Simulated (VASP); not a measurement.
# As in VASP: further runs, part 2 of 2

VASP 6.6.1.

**3. Single point, PBEsol**

INCAR

```
SYSTEM = As
ALGO = Normal
DIPOL = 0.5 0.5 0.289
EDIFF = 1E-6
ENCUT = 400
GGA = PS
GGA_COMPAT = .FALSE.
IDIPOL = 3
ISIF = 2
ISMEAR = 0
LASPH = .TRUE.
LCHARG = .FALSE.
LDIPOL = .TRUE.
LREAL = .FALSE.
LWAVE = .FALSE.
NBANDS = 12
NELM = 120
NELMDL = -8
PREC = Accurate
SIGMA = 0.03
```

KPOINTS

```
k-points
0
G
  12 12 1
  0 0 0
```

POSCAR

```
As
1.0
    3.5441020052      0.0000000000      0.0000000000
   -1.7720510026      3.0692823701      0.0000000000
    0.0000000000      0.0000000000     26.6000000028
As
2
Direct
    0.3333333333      0.6666666667      0.2633536696
    0.6666666667      0.3333333333      0.3155936987
```

Potentials or basis: VASP PAW PBE potentials, release 64 (As).

Launch:

```sh
> cat potpaw_PBE.64/As/POTCAR > POTCAR
> mpirun -np 1 vasp_std > vasp.out
```

OUTCAR:

```text
SYSTEM = As
   EDIFF = 1E-6
   ENCUT = 400
   GGA = PS
   ISIF = 2
   ISMEAR = 0
   LASPH = .TRUE.
   LREAL = .FALSE.
   NELM = 120
   NELMDL = -8
   PREC = Accurate

 ion  position               nearest neighbor table
   1  0.333  0.667  0.263-   2 2.47   2 2.47   2 2.47
   2  0.667  0.333  0.316-   1 2.47   1 2.47   1 2.47

  LATTYP: Found a hexagonal cell.
 ALAT       =     3.5441020052
 C/A-ratio  =     7.5054273166

  Lattice vectors:

 A1 = (   3.5441020052,   0.0000000000,   0.0000000000)
 A2 = (  -1.7720510026,   3.0692823701,   0.0000000000)
 A3 = (   0.0000000000,   0.0000000000,  26.6000000028)

Analysis of symmetry for initial positions (statically):
=====================================================================
 Subroutine PRICEL returns:
 Original cell was already a primitive cell.

 Routine SETGRP: Setting up the symmetry group for a
 hexagonal supercell.

 Subroutine GETGRP returns: Found 12 space group operations
 (whereof  6 operations were pure point group operations)
 out of a pool of 24 trial point group operations.

The static configuration has the point symmetry C_3v.
 The point group associated with its full space group is D_3d.

Analysis of symmetry for dynamics (positions and initial velocities):
=====================================================================
 Subroutine PRICEL returns:
 Original cell was already a primitive cell.

 Routine SETGRP: Setting up the symmetry group for a
 hexagonal supercell.

 Subroutine GETGRP returns: Found 12 space group operations
 (whereof  6 operations were pure point group operations)
 out of a pool of 24 trial point group operations.

The dynamic configuration has the point symmetry C_3v.
 The point group associated with its full space group is D_3d.

 Subroutine INISYM returns: Found 12 space group operations
 (whereof  6 operations are pure point group operations),
 and found     1 'primitive' translations

----------------------------------------------------------------------------------------

                                     Primitive cell

  volume of cell :     289.3508

  direct lattice vectors                    reciprocal lattice vectors
     3.544102005  0.000000000  0.000000000     0.282158922  0.162904529  0.000000000
    -1.772051003  3.069282370  0.000000000     0.000000000  0.325809059  0.000000000
     0.000000000  0.000000000 26.600000003     0.000000000  0.000000000  0.037593985

  length of vectors
     3.544102005  3.544102005 26.600000003     0.325809059  0.325809059  0.037593985

  position of ions in fractional coordinates (direct lattice)
     0.333333333  0.666666667  0.263353670
     0.666666667  0.333333333  0.315593699

  ion indices of the primitive-cell ions
   primitive index   ion index
                 1           1
                 2           2

----------------------------------------------------------------------------------------

 KPOINTS: k-points

Automatic generation of k-mesh.
 Grid dimensions read from file:
 generate k-points for:   12   12    1

 Generating k-lattice:
[... 40 lines left out ...]
   total plane-waves  NPLWV = 103680
   dimension x,y,z NGX =    24 NGY =   24 NGZ =  180
   dimension x,y,z NGXF=    48 NGYF=   48 NGZF=  360
   ions per type =               2
   NGX,Y,Z   is equivalent  to a cutoff of  11.26, 11.26, 11.25 a.u.
   NGXF,Y,Z  is equivalent  to a cutoff of  22.52, 22.52, 22.50 a.u.
 SYSTEM =  As
   PREC   = accura    normal or accurate (medium, high low for compatibility)
   ISTART =      0    job   : 0-new  1-cont  2-samecut
   ICHARG =      2    charge: 1-file 2-atom 10-const
   ISPIN  =      1    spin polarized calculation?
   LNONCOLLINEAR =      F non collinear calculations
   LSORBIT =      F    spin-orbit coupling
   LASPH  =      T    aspherical Exc in radial PAW
   ENCUT  =  400.0 eV  29.40 Ry    5.42 a.u.   5.78  5.78 43.38*2*pi/ulx,y,z
   NELM   =    120;   NELMIN=  2; NELMDL= -8     # of ELM steps
   EDIFF  = 0.1E-05   stopping-criterion for ELM
   LREAL  =      F    real-space projection
   EDIFFG = 0.1E-04   stopping-criterion for IOM
   NSW    =      0    number of steps for IOM
   IBRION =     -1    ionic relax: 0-MD 1-quasi-New 2-CG
   NFREE  =      0    steps in history (QN), initial steepest desc. (CG)
   ISIF   =      2    stress and relaxation
   ISYM   =      2    0-nonsym 1-usesym 2-fastsym
   POTIM  = 0.5000    time-step for ionic-motion
   TEBEG  =    0.0;   TEEND  =   0.0 temperature during run
   PSTRESS=    0.0 pullay stress
   NELECT =      10.0000    total number of electrons
   NUPDOWN=      -1.0000    fix difference up-down
   EMIN   =  10.00;   EMAX   =-10.00  energy-range for DOS
   EFERMI =   0.00;   METHOD = LEGACY
   ISMEAR =     0;   SIGMA  =   0.03  broadening in eV -4-tet -1-fermi 0-gaus
   EFERMI_NEDOS =   21; number of points for ismear=-14 and -15
   IALGO  =     38    algorithm
   IMIX   =      4    mixing-type and parameters
     AMIX     =   0.40;   BMIX     =  1.00
     AMIX_MAG =   1.60;   BMIX_MAG =  1.00
  volume/ion in A,a.u.               =     144.68       976.32
  Fermi-wavevector in a.u.,A,eV,Ry     =   0.533253  1.007702  3.868935  0.284359
  Thomas-Fermi vector in A             =   1.557114
   LORBIT       =      0    0 simple, 1 ext, 2 COOP (PROOUT), +10 PAW based schemes
   GGA     = PS    functional components
   LHFCALC =     F    Hartree Fock is set to
   AEXX    =    0.0000 exact exchange contribution
   IVDW    =     0    specifies the selected vdW correction
   LEPSILON=     F    determine dielectric tensor
   LRPA    =     F    only Hartree local field effects (RPA)
 non-spin polarized calculation
 Gauss-broadening in eV      SIGMA  =   0.03
  energy-cutoff  :      400.00
  volume of cell :      289.35
 maximum number of plane-waves:      5284
 NGX is ok and might be reduce to    24

 dipolmoment           0.000000      0.000000     -0.000005 electrons x Angstroem

 number of electron      10.0000002 magnetization

 dipolmoment           0.000000      0.000000      0.000001 electrons x Angstroem

 Free energy of the ion-electron system (eV)
  ---------------------------------------------------
  ext. energy  EPLUGINS =         0.00000000
  ---------------------------------------------------
  free energy    TOTEN  =       -10.01100529 eV

  energy without entropy =      -10.01100529  energy(sigma->0) =      -10.01100529

 E-fermi :  -3.6784     XC(G=0):  -1.9978

 val. band max:       -3.8724499749   @ k =   0.0000   0.0000   0.0000
 cond. band min:      -2.3868265941   @ k =   0.3333   0.0000   0.0000
 fundamental gap:      1.4856233808
 Fermi energy:        -3.6783787880

 k-point     1 :       0.0000    0.0000    0.0000
  band No.  band energies     occupation
      1     -17.7549      2.00000
      2     -11.1996      2.00000
      3      -4.6148      2.00000
      4      -3.8725      2.00000
      5      -3.8724      2.00000
      6      -1.7942      0.00000
      7      -0.3207      0.00000
      8      -0.3207      0.00000
      9       0.9775      0.00000
     10       1.2387      0.00000
     11       1.6288      0.00000
     12       1.9119      0.00000
[... 256 lines left out ...]
 k-point    19 :       0.3333    0.3333    0.0000
  band No.  band energies     occupation
      1     -13.9961      2.00000
      2     -13.9961      2.00000
      3      -8.5700      2.00000
      4      -6.0120      2.00000
      5      -6.0120      2.00000
      6      -2.0740      0.00000
      7       0.7017      0.00000
      8       0.7017      0.00000
      9       4.1785      0.00000
     10       5.1837      0.00000
     11       5.1838      0.00000
     12       5.8808      0.00000

------------------------ aborting loop because EDIFF is reached ----------------------------------------

 vacuum level on the upper side and lower side of the slab       (xc-potential included)        -0.007        -0.007

  FORCE on cell =-STRESS in cart. coord.  units (eV):
  Direction    XX          YY          ZZ          XY          YZ          ZX
  --------------------------------------------------------------------------------------
  -------------------------------------------------------------------------------------
  Total        0.1084847      0.1084847      0.1509920      0.0000000      0.0000000      0.0000000
  in kB        0.6006954      0.6006954      0.8360644      0.0000000      0.0000000      0.0000000
  external PRESSURE =       0.6791517 kB  Pullay stress =       0.0000000 kB

 VOLUME and BASIS-vectors are now :
 -----------------------------------------------------------------------------
  energy-cutoff  :      400.00
  volume of cell :      289.35
      direct lattice vectors                 reciprocal lattice vectors
     3.544102005  0.000000000  0.000000000     0.282158922  0.162904529  0.000000000
    -1.772051003  3.069282370  0.000000000     0.000000000  0.325809059  0.000000000
     0.000000000  0.000000000 26.600000003     0.000000000  0.000000000  0.037593985

 POSITION                                       TOTAL-FORCE (eV/Angst)
 -----------------------------------------------------------------------------------
     -0.00000      2.04619      7.00521        -0.000000      0.000000     -0.114407
      1.77205      1.02309      8.39479         0.000000      0.000000      0.114407
 -----------------------------------------------------------------------------------
    total drift:                               -0.000000     -0.000000      0.000011

  FREE ENERGIE OF THE ION-ELECTRON SYSTEM (eV)
  ---------------------------------------------------
  free  energy   TOTEN  =       -10.0110052890 eV

  energy  without entropy=      -10.0110052890  energy(sigma->0) =      -10.01100529

 vacuum level on the upper side and lower side of the slab         1.445         1.445
```

stdout:

```text
POSCAR found type information on POSCAR As
 POSCAR found :  1 types and       2 ions
 scaLAPACK will be used
 -----------------------------------------------------------------------------
|                                                                             |
|                                                                             |
|     You enforced a specific xc type in the INCAR file but a different       |
|     I HOPE YOU KNOW WHAT YOU ARE DOING!                                     |
|                                                                             |
 -----------------------------------------------------------------------------

 LDA part: xc-table for (Slater+PW92), standard interpolation
 POSCAR, INCAR and KPOINTS ok, starting setup
 FFT: planning ... GRIDC
 FFT: planning ... GRID_SOFT
 FFT: planning ... GRID
 WAVECAR not read
 entering main loop
```

Wall time 71 s (1 thread of Intel Xeon (Emerald Rapids), shared host); peak memory 0.3 GiB.

Results:

- Free energy: -10.0110 eV
- Largest force: 0.114 eV/Å
- Band gap on the k mesh: 1.49 eV (least direct gap 2.08 eV)

Forces on the atoms (eV/Å):
```
As   0.000  0.000 -0.114
As   0.000  0.000  0.114
```

Levels at points of the mesh, in eV from the valence-band top:
```csv
k point,band 2,band 3,band 4,band 5,band 6,band 7,band 8,band 9
"(0.00, 0.00, 0.00)",-7.33,-0.74,0.00,0.00,2.08,3.55,3.55,4.85
"(0.50, 0.00, 0.00)",-9.30,-3.62,-2.00,-1.75,1.86,3.02,4.57,6.14
```

Caveat: the PAW data sets were made with another functional, which shifts forces and pressure a little.
